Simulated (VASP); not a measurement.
# InO in VASP: single point with PBE

Aim: the single point of InO with PBE.

All numbers are computed with VASP 6.6.1; they aren't measurements. Logs are shortened: lines on timing, memory, paths and dates and some standing lists are left out, and cuts for length are marked.

## (1) The cell of the first run

The cell holds a slab with vacuum, 4 atoms: a = 3.450 Å, b = 3.450 Å, c = 15.867 Å, α = 90.00°, β = 90.00°, γ = 120.00°.

## (2) Single point, PBE

INCAR

```
SYSTEM = InO
PREC = Accurate
ENCUT = 520
EDIFF = 1E-7
ISMEAR = 0
SIGMA = 0.02
LREAL = .FALSE.
LASPH = .TRUE.
NELM = 100
ALGO = Normal
ISIF = 2
LWAVE = .FALSE.
LCHARG = .TRUE.
GGA = PE
LELF = .TRUE.
LVHAR = .TRUE.
NBANDS = 27
```

KPOINTS

```
Automatic mesh
0
G
  12 12 4
  0 0 0
```

POSCAR

```
InO
1.0
    3.4495751807      0.0000000000      0.0000000000
   -1.7247875904      2.9874197387      0.0000000000
    0.0000000000      0.0000000000     15.8668822405
In O
2 2
Direct
    0.6666666667      0.3333333333      0.5900404378
    0.6666666667      0.3333333333      0.4099595622
    0.0000000000      0.0000000000      0.6397051119
    0.0000000000      0.0000000000      0.3602948881
```

Potentials or basis: VASP PAW PBE potentials, release 64 (In_d, O).

The run is started by

```
cat potpaw_PBE.64/In_d/POTCAR potpaw_PBE.64/O/POTCAR > POTCAR
mpirun -np 1 vasp_std > vasp.out
```

OUTCAR:

```text
SYSTEM = InO
   PREC = Accurate
   ENCUT = 520
   EDIFF = 1E-7
   ISMEAR = 0
   LREAL = .FALSE.
   LASPH = .TRUE.
   NELM = 100
   ISIF = 2
   GGA = PE

 ion  position               nearest neighbor table
   1  0.667  0.333  0.590-   3 2.14   3 2.14   3 2.14   2 2.86
   2  0.667  0.333  0.410-   4 2.14   4 2.14   4 2.14   1 2.86
   3  0.000  0.000  0.640-   1 2.14   1 2.14   1 2.14
   4  0.000  0.000  0.360-   2 2.14   2 2.14   2 2.14

  LATTYP: Found a hexagonal cell.
 ALAT       =     3.4495751807
 C/A-ratio  =     4.5996626858

  Lattice vectors:

 A1 = (   3.4495751807,   0.0000000000,   0.0000000000)
 A2 = (  -1.7247875904,   2.9874197387,   0.0000000000)
 A3 = (   0.0000000000,   0.0000000000,  15.8668822405)

Analysis of symmetry for initial positions (statically):
=====================================================================
 Subroutine PRICEL returns:
 Original cell was already a primitive cell.

 Routine SETGRP: Setting up the symmetry group for a
 hexagonal supercell.

 Subroutine GETGRP returns: Found 12 space group operations
 (whereof 12 operations were pure point group operations)
 out of a pool of 24 trial point group operations.

The static configuration has the point symmetry D_3h.

Analysis of symmetry for dynamics (positions and initial velocities):
=====================================================================
 Subroutine PRICEL returns:
 Original cell was already a primitive cell.

 Routine SETGRP: Setting up the symmetry group for a
 hexagonal supercell.

 Subroutine GETGRP returns: Found 12 space group operations
 (whereof 12 operations were pure point group operations)
 out of a pool of 24 trial point group operations.

The dynamic configuration has the point symmetry D_3h.

 Subroutine INISYM returns: Found 12 space group operations
 (whereof 12 operations are pure point group operations),
 and found     1 'primitive' translations

----------------------------------------------------------------------------------------

                                     Primitive cell

  volume of cell :     163.5134

  direct lattice vectors                    reciprocal lattice vectors
     3.449575181  0.000000000  0.000000000     0.289890768  0.167368513  0.000000000
    -1.724787590  2.987419739  0.000000000     0.000000000  0.334737026  0.000000000
     0.000000000  0.000000000 15.866882241     0.000000000  0.000000000  0.063024354

  length of vectors
     3.449575181  3.449575181 15.866882241     0.334737026  0.334737026  0.063024354

  position of ions in fractional coordinates (direct lattice)
     0.666666667  0.333333333  0.590040438
     0.666666667  0.333333333  0.409959562
     0.000000000  0.000000000  0.639705112
     0.000000000  0.000000000  0.360294888

  ion indices of the primitive-cell ions
   primitive index   ion index
                 1           1
                 2           2
                 3           3
                 4           4

----------------------------------------------------------------------------------------

 KPOINTS: Automatic mesh

Automatic generation of k-mesh.
 Grid dimensions read from file:
 generate k-points for:   12   12    4

 Generating k-lattice:

  Cartesian coordinates                     Fractional coordinates (reciprocal lattice)
     0.024157564  0.013947376  0.000000000     0.083333333  0.000000000  0.000000000
     0.000000000  0.027894752  0.000000000     0.000000000  0.083333333  0.000000000
     0.000000000  0.000000000  0.015756088     0.000000000  0.000000000  0.250000000

  Length of vectors
     0.027894752  0.027894752  0.015756088

  Shift w.r.t. Gamma in fractional coordinates (k-lattice)
     0.000000000  0.000000000  0.000000000

 Subroutine IBZKPT returns following result:
 ===========================================

 Found     57 irreducible k-points:

 Following reciprocal coordinates:
            Coordinates               Weight
  0.000000  0.000000  0.000000      1.000000
  0.083333  0.000000  0.000000      6.000000
  0.166667  0.000000  0.000000      6.000000
  0.250000  0.000000  0.000000      6.000000
  0.333333  0.000000  0.000000      6.000000
  0.416667  0.000000  0.000000      6.000000
[... 16 lines left out ...]
  0.250000  0.000000  0.250000     12.000000
  0.333333  0.000000  0.250000     12.000000
 [... further k-points ...]
   k-points           NKPTS =     57   k-points in BZ     NKDIM =     57   number of bands    NBANDS=     27
   number of dos      NEDOS =    301   number of ions     NIONS =      4
   total plane-waves  NPLWV =  94080
   dimension x,y,z NGX =    28 NGY =   28 NGZ =  120
   dimension x,y,z NGXF=    56 NGYF=   56 NGZF=  240
   ions per type =               2   2
   NGX,Y,Z   is equivalent  to a cutoff of  13.49, 13.49, 12.57 a.u.
   NGXF,Y,Z  is equivalent  to a cutoff of  26.99, 26.99, 25.15 a.u.
 SYSTEM =  InO
   PREC   = accura    normal or accurate (medium, high low for compatibility)
   ISTART =      0    job   : 0-new  1-cont  2-samecut
   ICHARG =      2    charge: 1-file 2-atom 10-const
   ISPIN  =      1    spin polarized calculation?
   LNONCOLLINEAR =      F non collinear calculations
   LSORBIT =      F    spin-orbit coupling
   LASPH  =      T    aspherical Exc in radial PAW
   ENCUT  =  520.0 eV  38.22 Ry    6.18 a.u.   6.41  6.41 29.50*2*pi/ulx,y,z
   NELM   =    100;   NELMIN=  2; NELMDL= -5     # of ELM steps
   EDIFF  = 0.1E-06   stopping-criterion for ELM
   LREAL  =      F    real-space projection
   EDIFFG = 0.1E-05   stopping-criterion for IOM
   NSW    =      0    number of steps for IOM
   IBRION =     -1    ionic relax: 0-MD 1-quasi-New 2-CG
   NFREE  =      0    steps in history (QN), initial steepest desc. (CG)
   ISIF   =      2    stress and relaxation
   ISYM   =      2    0-nonsym 1-usesym 2-fastsym
   POTIM  = 0.5000    time-step for ionic-motion
   TEBEG  =    0.0;   TEEND  =   0.0 temperature during run
   PSTRESS=    0.0 pullay stress
   NELECT =      38.0000    total number of electrons
   NUPDOWN=      -1.0000    fix difference up-down
   EMIN   =  10.00;   EMAX   =-10.00  energy-range for DOS
   EFERMI =   0.00;   METHOD = LEGACY
   ISMEAR =     0;   SIGMA  =   0.02  broadening in eV -4-tet -1-fermi 0-gaus
   EFERMI_NEDOS =   21; number of points for ismear=-14 and -15
   IALGO  =     38    algorithm
   IMIX   =      4    mixing-type and parameters
     AMIX     =   0.40;   BMIX     =  1.00
     AMIX_MAG =   1.60;   BMIX_MAG =  1.00
  volume/ion in A,a.u.               =      40.88       275.86
  Fermi-wavevector in a.u.,A,eV,Ry     =   1.006510  1.902029 13.783558  1.013063
  Thomas-Fermi vector in A             =   2.139257
   LORBIT       =      0    0 simple, 1 ext, 2 COOP (PROOUT), +10 PAW based schemes
   GGA     = PE    functional components
   LHFCALC =     F    Hartree Fock is set to
   AEXX    =    0.0000 exact exchange contribution
   IVDW    =     0    specifies the selected vdW correction
   LEPSILON=     F    determine dielectric tensor
   LRPA    =     F    only Hartree local field effects (RPA)
 non-spin polarized calculation
 Gauss-broadening in eV      SIGMA  =   0.02
  energy-cutoff  :      520.00
  volume of cell :      163.51
 maximum number of plane-waves:      4445
 NGX is ok and might be reduce to    28

 number of electron      37.9999988 magnetization

 Free energy of the ion-electron system (eV)
  ---------------------------------------------------
  ext. energy  EPLUGINS =         0.00000000
  ---------------------------------------------------
  free energy    TOTEN  =       -19.42358340 eV

  energy without entropy =      -19.42358340  energy(sigma->0) =      -19.42358340

 E-fermi :  -1.4750     XC(G=0):  -4.8908

 val. band max:       -1.5955192087   @ k =   0.3333   0.3333   0.5000
 cond. band min:      -1.2474857371   @ k =   0.0000   0.0000   0.5000
 fundamental gap:      0.3480334716
 Fermi energy:        -1.4750219548

 k-point     1 :       0.0000    0.0000    0.0000
  band No.  band energies     occupation
      1     -19.2958      2.00000
      2     -19.2758      2.00000
      3     -15.1541      2.00000
      4     -15.1541      2.00000
      5     -15.1103      2.00000
      6     -15.1103      2.00000
[... 19 lines left out ...]
     26       7.7779      0.00000
     27       7.7779      0.00000

 k-point     2 :       0.0833    0.0000    0.0000
  band No.  band energies     occupation
      1     -19.2856      2.00000
      2     -19.2669      2.00000
      3     -15.1826      2.00000
      4     -15.1370      2.00000
      5     -15.0915      2.00000
      6     -15.0904      2.00000
[... 19 lines left out ...]
     26       6.8712      0.00000
     27       7.6594      0.00000

 k-point     3 :       0.1667    0.0000    0.0000
  band No.  band energies     occupation
      1     -19.2597      2.00000
      2     -19.2437      2.00000
      3     -15.1967      2.00000
      4     -15.0942      2.00000
      5     -15.0407      2.00000
      6     -15.0321      2.00000
[... 19 lines left out ...]
     26       6.9767      0.00000
     27       7.3869      0.00000

 k-point     4 :       0.2500    0.0000    0.0000
  band No.  band energies     occupation
      1     -19.2292      2.00000
      2     -19.2162      2.00000
      3     -15.1857      2.00000
      4     -15.0504      2.00000
      5     -14.9778      2.00000
      6     -14.9736      2.00000
[... 19 lines left out ...]
     26       7.0936      0.00000
     27       7.4515      0.00000

 k-point     5 :       0.3333    0.0000    0.0000
  band No.  band energies     occupation
      1     -19.2043      2.00000
      2     -19.1935      2.00000
      3     -15.1685      2.00000
      4     -15.0292      2.00000
      5     -14.9994      2.00000
      6     -14.9253      2.00000
[... 19 lines left out ...]
     26       6.8576      0.00000
     27       7.8497      0.00000

 k-point     6 :       0.4167    0.0000    0.0000
  band No.  band energies     occupation
      1     -19.1896      2.00000
      2     -19.1799      2.00000
      3     -15.1606      2.00000
      4     -15.0248      2.00000
      5     -15.0080      2.00000
      6     -14.9282      2.00000
[... 444 lines left out ...]
      1     -19.2856      2.00000
      2     -19.2668      2.00000
      3     -15.1826      2.00000
      4     -15.1370      2.00000
      5     -15.0915      2.00000
      6     -15.0904      2.00000
[... 19 lines left out ...]
     26       7.2048      0.00000
     27       7.6594      0.00000

 k-point    22 :       0.1667    0.0000    0.2500
  band No.  band energies     occupation
      1     -19.2597      2.00000
      2     -19.2437      2.00000
      3     -15.1967      2.00000
      4     -15.0942      2.00000
      5     -15.0407      2.00000
      6     -15.0321      2.00000
[... 19 lines left out ...]
     26       7.3869      0.00000
     27       7.4125      0.00000

 k-point    23 :       0.2500    0.0000    0.2500
  band No.  band energies     occupation
      1     -19.2292      2.00000
      2     -19.2162      2.00000
      3     -15.1857      2.00000
      4     -15.0504      2.00000
      5     -14.9778      2.00000
      6     -14.9736      2.00000
[... 19 lines left out ...]
     26       7.0304      0.00000
     27       7.0936      0.00000

 k-point    24 :       0.3333    0.0000    0.2500
  band No.  band energies     occupation
      1     -19.2043      2.00000
      2     -19.1936      2.00000
      3     -15.1685      2.00000
      4     -15.0292      2.00000
      5     -14.9994      2.00000
      6     -14.9253      2.00000
[... 19 lines left out ...]
     26       6.8576      0.00000
     27       7.5305      0.00000

 [... further k-points ...]

------------------------ aborting loop because EDIFF is reached ----------------------------------------

  FORCE on cell =-STRESS in cart. coord.  units (eV):
  Direction    XX          YY          ZZ          XY          YZ          ZX
  --------------------------------------------------------------------------------------
  -------------------------------------------------------------------------------------
  Total        0.1557036      0.1557036      0.0009222     -0.0000000      0.0000000      0.0000000
  in kB        1.5256529      1.5256529      0.0090361     -0.0000000      0.0000000      0.0000000
  external PRESSURE =       1.0201140 kB  Pullay stress =       0.0000000 kB

 VOLUME and BASIS-vectors are now :
 -----------------------------------------------------------------------------
  energy-cutoff  :      520.00
  volume of cell :      163.51
      direct lattice vectors                 reciprocal lattice vectors
     3.449575181  0.000000000  0.000000000     0.289890768  0.167368513  0.000000000
    -1.724787590  2.987419739  0.000000000     0.000000000  0.334737026  0.000000000
     0.000000000  0.000000000 15.866882241     0.000000000  0.000000000  0.063024354

 POSITION                                       TOTAL-FORCE (eV/Angst)
 -----------------------------------------------------------------------------------
      1.72479      0.99581      9.36210         0.000000     -0.000000     -0.032492
      1.72479      0.99581      6.50478         0.000000     -0.000000      0.032492
      0.00000      0.00000     10.15013        -0.000000      0.000000      0.035726
      0.00000      0.00000      5.71676        -0.000000     -0.000000     -0.035726
 -----------------------------------------------------------------------------------
    total drift:                               -0.000000      0.000000      0.000000

  FREE ENERGIE OF THE ION-ELECTRON SYSTEM (eV)
  ---------------------------------------------------
  free  energy   TOTEN  =       -19.4235833970 eV

  energy  without entropy=      -19.4235833970  energy(sigma->0) =      -19.42358340
```

Run time: 8 min. Hardware: 1 thread of Intel Xeon 8481C, shared host; peak memory 0.42 GiB.

What came out:

| Quantity | Value |
| --- | --- |
| Free energy | -19.4236 eV |
| Largest force | 0.036 eV/Å |
| Band gap on the k mesh | 0.35 eV (least direct gap 1.10 eV) |

Forces in eV/Å, atoms in the order of the input:
```
In   0.000  0.000 -0.032
In   0.000  0.000  0.032
O    0.000  0.000  0.036
O    0.000  0.000 -0.036
```

Caveat: there is no dipole correction, which matters where the two faces differ; spin-orbit coupling is left out, which moves the levels of the heavy elements.
